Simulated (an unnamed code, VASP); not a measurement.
**Hf in VASP and in the unnamed code**

```
Hf
1.0
     0.00000    2.15076    5.21105
     2.09366    0.00000    5.21105
     2.09366    2.15076    0.00000
Hf
2
Direct
  0.15001 0.15001 0.84999
  0.84999 0.84999 0.15001
```

Alike in both runs: task relaxation of cell and atoms; functional PBEsol; k mesh 20 × 20 × 20; occupations gaussian, width 0.1 eV; no spin polarisation.

|  | VASP | unnamed code |
| --- | --- | --- |
| version | VASP 6.6.1 | unnamed code |
| potentials or method | VASP PAW PBE potentials, release 64 (Hf_pv) | scalar-relativistic, plane waves, PAW |
| plane-wave cutoff (eV) | 600 | 420 |
| valence electrons in the cell | 20 | 52 |

The unnamed code gave:

| Item | Value |
| --- | --- |
| gap on the k mesh at the Fermi level, each at its own relaxed structure (eV) | none |
| relaxed volume (Å³/atom) | 23.45 |
| relaxed length of the cell vector where the two differ most in proportion (Å) | 3.005 |

Task: What did VASP give for the same quantities?

Result: gap on the k mesh at the Fermi level, each at its own relaxed structure (eV): none; relaxed volume (Å³/atom): 23.38; relaxed length of the cell vector where the two differ most in proportion (Å): 3.001.

VASP's potentials were made for PBE, not for PBEsol. A gap of «none» marks a metal or a gap that the smearing closes. VASP's potentials hold 20 valence electrons a cell and the unnamed code's 52, so a difference there can come from the potentials and not from the codes.

Spin-orbit coupling is off throughout.
